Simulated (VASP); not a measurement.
# In3Sb2As (P-6m2) in VASP: single point with PBE

Aim: the single point of In3Sb2As with PBE.

Everything below comes from runs of VASP 6.6.1. Logs are shortened: lines on timing, memory, paths and dates and some standing lists are left out, and cuts for length are marked.

### Step 1. The cell of the first run

It takes space group P-6m2 (No. 187, hexagonal). Conventional cell: a = 5.153 Å, b = 5.153 Å, c = 6.827 Å, α = 90.00°, β = 90.00°, γ = 120.00°. Within 3.9 Å of In (site symmetry -6m2) lie 3 In at 2.97 Å and 2 As at 3.41 Å and 6 Sb at 3.53 Å. In (site symmetry -6m2) has 3 As at 2.97 Å and 6 Sb at 3.34 Å and 2 In at 3.41 Å within 3.9 Å. Within 3.9 Å of In (site symmetry -6m2) lie 5 In at 2.97 to 3.41 Å and 6 Sb at 3.53 Å. Within 4.0 Å of Sb (site symmetry 3m) lie 2 Sb at 3.04 to 3.79 Å and 3 As at 3.34 Å and 9 In at 3.34 to 3.53 Å. Within 3.9 Å of As (site symmetry -6m2) lie 5 In at 2.97 to 3.41 Å and 6 Sb at 3.34 Å.

The cell was generated, and may not be a known phase.

### Step 2. Single point, PBE

Input file INCAR:

```
SYSTEM = In3Sb2As
PREC = Accurate
ENCUT = 500
EDIFF = 1E-6
ISMEAR = 0
SIGMA = 0.2
LREAL = .False.
LASPH = .True.
NELM = 120
ALGO = Normal
ISIF = 2
LWAVE = .False.
LCHARG = .True.
GGA = PE
LELF = .True.
LVHAR = .True.
NBANDS = 36
GGA_COMPAT = .False.
```

Input file KPOINTS:

```
Automatic mesh
0
Gamma
  4 4 2
  0 0 0
```

Input file POSCAR:

```
In3Sb2As
1.0
    5.1527612608     -0.0000000032      0.0000000000
   -2.5763806277      4.4624221531      0.0000000000
    0.0000000000      0.0000000000      6.8273781686
In Sb As
3 2 1
Direct
    0.6666666667      0.3333333333      0.5000000000
    0.0000000000      0.0000000000      0.0000000000
    0.0000000000      0.0000000000      0.5000000000
    0.3333333333      0.6666666667      0.2224131828
    0.3333333333      0.6666666667      0.7775868172
    0.6666666667      0.3333333333      0.0000000000
```

Potentials or basis: VASP PAW PBE potentials, release 64 (In_d, Sb, As).

The run is started by

```bash
$ cat potpaw_PBE.64/In_d/POTCAR potpaw_PBE.64/Sb/POTCAR potpaw_PBE.64/As/POTCAR > POTCAR
$ mpirun -np 1 vasp_std > vasp.out
```

OUTCAR:

```text
SYSTEM = In3Sb2As
   PREC = Accurate
   ENCUT = 500
   EDIFF = 1E-6
   ISMEAR = 0
   LREAL = .False.
   LASPH = .True.
   NELM = 120
   ISIF = 2
   GGA = PE

 ion  position               nearest neighbor table
   1  0.667  0.333  0.500-   3 2.97   3 2.97   3 2.97   6 3.41   6 3.41   5 3.53   4 3.53   5 3.53
                             4 3.53   5 3.53   4 3.53
   2  0.000  0.000  0.000-   6 2.97   6 2.97   6 2.97   4 3.34   5 3.34   4 3.34   5 3.34   4 3.34
                             5 3.34   3 3.41   3 3.41
   3  0.000  0.000  0.500-   1 2.97   1 2.97   1 2.97   2 3.41   2 3.41   4 3.53   5 3.53   4 3.53
                             5 3.53   4 3.53   5 3.53
   4  0.333  0.667  0.222-   5 3.04   6 3.34   6 3.34   2 3.34   2 3.34   2 3.34   6 3.34   1 3.53
                             1 3.53   3 3.53   3 3.53   3 3.53   1 3.53
   5  0.333  0.667  0.778-   4 3.04   6 3.34   6 3.34   2 3.34   2 3.34   2 3.34   6 3.34   1 3.53
                             1 3.53   3 3.53   3 3.53   3 3.53   1 3.53
   6  0.667  0.333  0.000-   2 2.97   2 2.97   2 2.97   5 3.34   4 3.34   5 3.34   4 3.34   5 3.34
                             4 3.34   1 3.41   1 3.41

  LATTYP: Found a hexagonal cell.
 ALAT       =     5.1527612608
 C/A-ratio  =     1.3249940805

  Lattice vectors:

 A1 = (   5.1527612608,  -0.0000000032,   0.0000000000)
 A2 = (  -2.5763806277,   4.4624221531,   0.0000000000)
 A3 = (   0.0000000000,   0.0000000000,   6.8273781686)

Analysis of symmetry for initial positions (statically):
=====================================================================
 Subroutine PRICEL returns:
 Original cell was already a primitive cell.

 Routine SETGRP: Setting up the symmetry group for a
 hexagonal supercell.

 Subroutine GETGRP returns: Found 12 space group operations
 (whereof 12 operations were pure point group operations)
 out of a pool of 24 trial point group operations.

The static configuration has the point symmetry D_3h.

Analysis of symmetry for dynamics (positions and initial velocities):
=====================================================================
 Subroutine PRICEL returns:
 Original cell was already a primitive cell.

 Routine SETGRP: Setting up the symmetry group for a
 hexagonal supercell.

 Subroutine GETGRP returns: Found 12 space group operations
 (whereof 12 operations were pure point group operations)
 out of a pool of 24 trial point group operations.

The dynamic configuration has the point symmetry D_3h.

 Subroutine INISYM returns: Found 12 space group operations
 (whereof 12 operations are pure point group operations),
 and found     1 'primitive' translations

----------------------------------------------------------------------------------------

                                     Primitive cell

  volume of cell :     156.9873

  direct lattice vectors                    reciprocal lattice vectors
     5.152761261 -0.000000003  0.000000000     0.194070703  0.112046772  0.000000000
    -2.576380628  4.462422153  0.000000000     0.000000000  0.224093545  0.000000000
     0.000000000  0.000000000  6.827378169     0.000000000  0.000000000  0.146469109

  length of vectors
     5.152761261  5.152761261  6.827378169     0.224093545  0.224093545  0.146469109

  position of ions in fractional coordinates (direct lattice)
     0.666666667  0.333333333  0.500000000
     0.000000000  0.000000000  0.000000000
     0.000000000  0.000000000  0.500000000
     0.333333333  0.666666667  0.222413183
     0.333333333  0.666666667  0.777586817
     0.666666667  0.333333333  0.000000000

  ion indices of the primitive-cell ions
   primitive index   ion index
                 1           1
                 2           2
                 3           3
                 4           4
                 5           5
                 6           6

----------------------------------------------------------------------------------------

 KPOINTS: Automatic mesh

Automatic generation of k-mesh.
 Grid dimensions read from file:
 generate k-points for:    4    4    2

 Generating k-lattice:

  Cartesian coordinates                     Fractional coordinates (reciprocal lattice)
     0.048517676  0.028011693  0.000000000     0.250000000  0.000000000  0.000000000
     0.000000000  0.056023386  0.000000000     0.000000000  0.250000000  0.000000000
     0.000000000  0.000000000  0.073234555     0.000000000  0.000000000  0.500000000

  Length of vectors
     0.056023386  0.056023386  0.073234555

  Shift w.r.t. Gamma in fractional coordinates (k-lattice)
     0.000000000  0.000000000  0.000000000

 Subroutine IBZKPT returns following result:
 ===========================================

 Found      8 irreducible k-points:

 Following reciprocal coordinates:
            Coordinates               Weight
  0.000000  0.000000  0.000000      1.000000
  0.250000  0.000000  0.000000      6.000000
  0.500000  0.000000  0.000000      3.000000
  0.250000  0.250000  0.000000      6.000000
  0.000000  0.000000  0.500000      1.000000
  0.250000  0.000000  0.500000      6.000000
  0.500000  0.000000  0.500000      3.000000
  0.250000  0.250000  0.500000      6.000000
   k-points           NKPTS =      8   k-points in BZ     NKDIM =      8   number of bands    NBANDS=     36
   number of dos      NEDOS =    301   number of ions     NIONS =      6
   total plane-waves  NPLWV =  80000
   dimension x,y,z NGX =    40 NGY =   40 NGZ =   50
   dimension x,y,z NGXF=    80 NGYF=   80 NGZF=  100
   ions per type =               3   2   1
   NGX,Y,Z   is equivalent  to a cutoff of  12.91, 12.91, 12.17 a.u.
   NGXF,Y,Z  is equivalent  to a cutoff of  25.81, 25.81, 24.35 a.u.
 SYSTEM =  In3Sb2As
   PREC   = accura    normal or accurate (medium, high low for compatibility)
   ISTART =      0    job   : 0-new  1-cont  2-samecut
   ICHARG =      2    charge: 1-file 2-atom 10-const
   ISPIN  =      1    spin polarized calculation?
   LNONCOLLINEAR =      F non collinear calculations
   LSORBIT =      F    spin-orbit coupling
   LASPH  =      T    aspherical Exc in radial PAW
   ENCUT  =  500.0 eV  36.75 Ry    6.06 a.u.   9.39  9.39 12.45*2*pi/ulx,y,z
   NELM   =    120;   NELMIN=  2; NELMDL= -5     # of ELM steps
   EDIFF  = 0.1E-05   stopping-criterion for ELM
   LREAL  =      F    real-space projection
   EDIFFG = 0.1E-04   stopping-criterion for IOM
   NSW    =      0    number of steps for IOM
   IBRION =     -1    ionic relax: 0-MD 1-quasi-New 2-CG
   NFREE  =      0    steps in history (QN), initial steepest desc. (CG)
   ISIF   =      2    stress and relaxation
   ISYM   =      2    0-nonsym 1-usesym 2-fastsym
   POTIM  = 0.5000    time-step for ionic-motion
   TEBEG  =    0.0;   TEEND  =   0.0 temperature during run
   PSTRESS=    0.0 pullay stress
   NELECT =      54.0000    total number of electrons
   NUPDOWN=      -1.0000    fix difference up-down
   EMIN   =  10.00;   EMAX   =-10.00  energy-range for DOS
   EFERMI =   0.00;   METHOD = LEGACY
   ISMEAR =     0;   SIGMA  =   0.20  broadening in eV -4-tet -1-fermi 0-gaus
   EFERMI_NEDOS =   21; number of points for ismear=-14 and -15
   IALGO  =     38    algorithm
   IMIX   =      4    mixing-type and parameters
     AMIX     =   0.40;   BMIX     =  1.00
     AMIX_MAG =   1.60;   BMIX_MAG =  1.00
  volume/ion in A,a.u.               =      26.16       176.57
  Fermi-wavevector in a.u.,A,eV,Ry     =   1.147056  2.167621 17.901688  1.315737
  Thomas-Fermi vector in A             =   2.283737
   LORBIT       =      0    0 simple, 1 ext, 2 COOP (PROOUT), +10 PAW based schemes
   GGA     = PE    functional components
   LHFCALC =     F    Hartree Fock is set to
   AEXX    =    0.0000 exact exchange contribution
   IVDW    =     0    specifies the selected vdW correction
   LEPSILON=     F    determine dielectric tensor
   LRPA    =     F    only Hartree local field effects (RPA)
 non-spin polarized calculation
 Gauss-broadening in eV      SIGMA  =   0.20
  energy-cutoff  :      500.00
  volume of cell :      156.99
 maximum number of plane-waves:      4009
 NGX is ok and might be reduce to    40

 number of electron      53.9999990 magnetization

 Free energy of the ion-electron system (eV)
  ---------------------------------------------------
  ext. energy  EPLUGINS =         0.00000000
  ---------------------------------------------------
  free energy    TOTEN  =       -19.81914950 eV

  energy without entropy =      -19.76348968  energy(sigma->0) =      -19.79131959

 E-fermi :   7.1843     XC(G=0): -10.1300

 val. band max:        7.1609347884   @ k =   0.2500   0.0000   0.5000
 cond. band min:       7.2793902038   @ k =   0.0000   0.0000   0.0000
 fundamental gap:      0.1184554154
 Fermi energy:         7.1842574789

 k-point     1 :       0.0000    0.0000    0.0000
  band No.  band energies     occupation
      1      -7.5831      2.00000
      2      -7.4931      2.00000
      3      -7.4931      2.00000
      4      -7.4687      2.00000
      5      -7.4687      2.00000
      6      -7.4185      2.00000
[... 28 lines left out ...]
     35       9.7390      0.00000
     36      11.9032      0.00000

 k-point     2 :       0.2500    0.0000    0.0000
  band No.  band energies     occupation
      1      -7.6038      2.00000
      2      -7.5785      2.00000
      3      -7.5480      2.00000
      4      -7.4819      2.00000
      5      -7.4588      2.00000
      6      -7.4151      2.00000
[... 28 lines left out ...]
     35      12.0113      0.00000
     36      12.4688      0.00000

 k-point     3 :       0.5000    0.0000    0.0000
  band No.  band energies     occupation
      1      -7.6545      2.00000
      2      -7.6312      2.00000
      3      -7.5452      2.00000
      4      -7.4938      2.00000
      5      -7.4514      2.00000
      6      -7.4227      2.00000
[... 28 lines left out ...]
     35      11.8311      0.00000
     36      12.5159      0.00000
[... 118 lines left out ...]
 k-point     7 :       0.5000    0.0000    0.5000
  band No.  band energies     occupation
      1      -7.6508      2.00000
      2      -7.6310      2.00000
      3      -7.5149      2.00000
      4      -7.4796      2.00000
      5      -7.4307      2.00000
      6      -7.4069      2.00000
[... 28 lines left out ...]
     35      11.6017      0.00000
     36      11.7565      0.00000

 k-point     8 :       0.2500    0.2500    0.5000
  band No.  band energies     occupation
      1      -7.6910      2.00000
      2      -7.5665      2.00000
      3      -7.5337      2.00000
      4      -7.4941      2.00000
      5      -7.4047      2.00000
      6      -7.3932      2.00000
[... 28 lines left out ...]
     35      12.1215      0.00000
     36      12.5766      0.00000

------------------------ aborting loop because EDIFF is reached ----------------------------------------

  FORCE on cell =-STRESS in cart. coord.  units (eV):
  Direction    XX          YY          ZZ          XY          YZ          ZX
  --------------------------------------------------------------------------------------
  -------------------------------------------------------------------------------------
  Total       -0.0315427     -0.0315427     -0.0305169      0.0000000     -0.0000000      0.0000000
  in kB       -0.3219172     -0.3219172     -0.3114487      0.0000000     -0.0000000      0.0000000
  external PRESSURE =      -0.3184277 kB  Pullay stress =       0.0000000 kB

 VOLUME and BASIS-vectors are now :
 -----------------------------------------------------------------------------
  energy-cutoff  :      500.00
  volume of cell :      156.99
      direct lattice vectors                 reciprocal lattice vectors
     5.152761261 -0.000000003  0.000000000     0.194070703  0.112046772  0.000000000
    -2.576380628  4.462422153  0.000000000     0.000000000  0.224093545  0.000000000
     0.000000000  0.000000000  6.827378169     0.000000000  0.000000000  0.146469109

 POSITION                                       TOTAL-FORCE (eV/Angst)
 -----------------------------------------------------------------------------------
      2.57638      1.48747      3.41369         0.000000     -0.000000      0.000000
      0.00000      0.00000      0.00000         0.000000      0.000000      0.000000
      0.00000      0.00000      3.41369         0.000000     -0.000000      0.000000
      0.00000      2.97495      1.51850        -0.000000      0.000000      0.010584
      0.00000      2.97495      5.30888        -0.000000      0.000000     -0.010584
      2.57638      1.48747      0.00000        -0.000000      0.000000      0.000000
 -----------------------------------------------------------------------------------
    total drift:                               -0.000000      0.000000      0.000000

  FREE ENERGIE OF THE ION-ELECTRON SYSTEM (eV)
  ---------------------------------------------------
  free  energy   TOTEN  =       -19.8191494964 eV

  energy  without entropy=      -19.7634896810  energy(sigma->0) =      -19.79131959
```

Wall time 1.7 min (1 thread of Intel Xeon (Emerald Rapids), shared host); peak memory 0.28 GiB.

Results:

```yaml
Free_energy: -19.8191 eV
Pressure: 0.0 GPa
Largest_force: 0.011 eV/Å
Band_gap_on_the_k_mesh: zero (bands 27 and 28 overlap by 2.18 eV)
```

Forces in eV/Å, atoms in the order of the input:
```
In   0.000  0.000  0.000
In   0.000  0.000  0.000
In   0.000  0.000  0.000
Sb   0.000  0.000  0.011
Sb   0.000  0.000 -0.011
As   0.000  0.000  0.000
```

Caveat: the k points lie up to 0.46 Å⁻¹ apart, too coarse for converged energies and pressures of a metal; spin-orbit coupling is left out, which moves the levels of the heavy elements.

The gap in the log of VASP goes by the Fermi energy; the results here count the filled bands.